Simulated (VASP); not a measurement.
Input of a VASP 6.6.1 run:

INCAR

```
SYSTEM = InP
PREC = Accurate ; ENCUT = 500
EDIFF = 1E-6 ; ISMEAR = 0
SIGMA = 0.02 ; LREAL = .FALSE.
LASPH = .TRUE. ; NELM = 120
ALGO = Normal ; ISIF = 2
LWAVE = .FALSE. ; LCHARG = .FALSE.
GGA = PE ; NBANDS = 16
GGA_COMPAT = .FALSE.
```

KPOINTS

```
Automatic mesh
0
G
  10 10 10
  0 0 0
```

POSCAR

```
InP
1.0
    0.0000000000      2.9798940536      2.9798940536
    2.9798940536      0.0000000000      2.9798940536
    2.9798940536      2.9798940536      0.0000000000
In P
1 1
Direct
    0.0000000000      0.0000000000      0.0000000000
    0.2500000000      0.2500000000      0.2500000000
```

Potentials or basis: VASP PAW PBE potentials, release 64 (In_d, P).

Launch:

```console
$ cat potpaw_PBE.64/In_d/POTCAR potpaw_PBE.64/P/POTCAR > POTCAR
$ mpirun -np 1 vasp_std > vasp.out
```

(1) Predict the band gap on the k mesh.

(2) What does it give for the pressure?

Answers

(1) 0.44 eV.

(2) -0.1 GPa.

Caveat: semilocal functionals underestimate gaps, and a narrow one can read as zero; spin-orbit coupling is left out, which moves the levels of the heavy elements.

The PBE single point behind this (2 atoms in its input) took 17 s of wall time on one MPI rank of Intel Xeon 8481C. The host was shared with other jobs, which can slow a run.
